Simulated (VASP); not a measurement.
Write the native input for VASP 6.6.1 that does the following.

```
Task                   : single point
Functional             : LDA
Potentials or basis    : VASP PAW LDA potentials, release 64 (Si)
Cutoff                 : 520 eV
k mesh                 : 10 × 10 × 4
Occupations            : gaussian, width 0.03 eV
Spin                   : no spin polarisation
Dipole correction      : no
Further INCAR settings : ALGO = Normal; EDIFF = 1e-07; NBANDS = 36
```

The structure of Si lies in POSCAR:

```
Si
1.0
    1.6859544223     -4.7220271133      0.0000000000
    1.6859544223      4.7220271133      0.0000000000
    0.0000000000      0.0000000000     12.5702440454
Si
12
Direct
    0.7570666288      0.2429333712      0.9449750226
    0.2429333712      0.7570666288      0.0550249774
    0.7570666288      0.2429333712      0.5550249774
    0.2429333712      0.7570666288      0.4449750226
    0.4287015211      0.5712984789      0.1572276936
    0.5712984789      0.4287015211      0.8427723064
    0.4287015211      0.5712984789      0.3427723064
    0.5712984789      0.4287015211      0.6572276936
    0.9711041075      0.0288958925      0.9092746508
    0.0288958925      0.9711041075      0.0907253492
    0.9711041075      0.0288958925      0.5907253492
    0.0288958925      0.9711041075      0.4092746508
```

These files were run (other wordings do the same):

INCAR

```
SYSTEM = Si
ALGO     = Normal         ! electronic algorithm
EDIFF    = 1E-7           ! SCF threshold, eV
ENCUT    = 520            ! plane-wave cutoff, eV
GGA      = CA             ! functional
ISIF     = 2              ! what is computed and relaxed
ISMEAR   = 0              ! smearing method
LASPH    = .TRUE.         ! aspherical terms in the spheres
LCHARG   = .FALSE.        ! write CHGCAR
LREAL    = .FALSE.        ! projectors in reciprocal space
LWAVE    = .FALSE.        ! write WAVECAR
NBANDS   = 36             ! bands
NELM     = 100            ! most SCF steps
PREC     = Accurate       ! precision mode
SIGMA    = 0.03           ! smearing width, eV
```

KPOINTS

```
k-points
0
G
  10 10 4
  0 0 0
```

Potentials or basis: VASP PAW LDA potentials, release 64 (Si).

The run is started by

```console
$ cat potpaw_LDA.64/Si/POTCAR > POTCAR
$ mpirun -np 1 vasp_std > vasp.out
```

It gave:

| Quantity | Value |
| --- | --- |
| Pressure | 36.8 GPa |
| Largest force | 3.241 eV/Å |
| Band gap on the k mesh | zero (bands 24 and 25 overlap by 0.55 eV) |

Caveat: the stress differs along the axes, from 17 to 50 GPa; semilocal functionals underestimate gaps, and a narrow one can read as zero; forces of over 1 eV/Å act on the atoms, so gaps and moduli don't describe the material at rest.

Wall time 9.9 min on 1 thread of Intel(R) Xeon(R) 6975P-C (Granite Rapids), on a shared host, peak memory 0.57 GiB.
